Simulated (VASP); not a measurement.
Input of a VASP 6.6.1 run:

The input INCAR:

```
PREC     = Accurate       # precision mode
ENCUT    = 600            # plane-wave cutoff, eV
EDIFF    = 1E-6           # SCF threshold, eV
ISMEAR   = 0              # smearing method
SIGMA    = 0.02           # smearing width, eV
LREAL    = F              # projectors in reciprocal space
LASPH    = T              # aspherical terms in the spheres
NELM     = 120            # most SCF steps
ALGO     = Normal         # electronic algorithm
ISIF     = 2              # what is computed and relaxed
LWAVE    = F              # write WAVECAR
LCHARG   = T              # write CHGCAR
GGA      = PE             # functional
LELF     = T              # ELF
LVHAR    = T            
NBANDS   = 41             # bands
GGA_COMPAT= F
```

The input KPOINTS:

```
Automatic mesh
0
Gamma
  6 6 2
```

The input POSCAR:

```
MgCd3Te4
1.0
    4.6695675432      0.0000000000      0.0000000000
    0.0000000000      4.6695675432      0.0000000000
    0.0000000000      0.0000000000     13.1342187827
Mg Cd Te
1 3 4
Direct
    0.5000000000      0.5000000000      0.0000000000
    0.0000000000      0.0000000000      0.7524848688
    0.0000000000      0.0000000000      0.2475151312
    0.5000000000      0.5000000000      0.5000000000
    0.5000000000      0.0000000000      0.8792830365
    0.0000000000      0.5000000000      0.1207169635
    0.5000000000      0.0000000000      0.3737789738
    0.0000000000      0.5000000000      0.6262210262
```

Potentials or basis: VASP PAW PBE potentials, release 64 (Mg, Cd, Te).

The run is started by

```bash
$ cat potpaw_PBE.64/Mg/POTCAR potpaw_PBE.64/Cd/POTCAR potpaw_PBE.64/Te/POTCAR > POTCAR
$ mpirun -np 1 vasp_std > vasp.out
```

Q: Estimate the band gap on the k mesh.

A: 0.96 eV.

Q: Predict the pressure.

A: 0.0 GPa.

Forces in eV/Å, atoms in the order of the input:
```
Mg   0.000  0.000  0.000
Cd   0.000  0.000  0.000
Cd   0.000  0.000  0.000
Cd   0.000  0.000  0.000
Te   0.000  0.000  0.017
Te   0.000  0.000 -0.017
Te   0.000  0.000  0.000
Te   0.000  0.000  0.000
```

Caveat: spin-orbit coupling is left out, which moves the levels of the heavy elements.

Cost: the PBE single point behind this (8 atoms in its input) took 7.1 min of wall time on one MPI rank of virtual AMD Turin. The host was shared with other jobs.
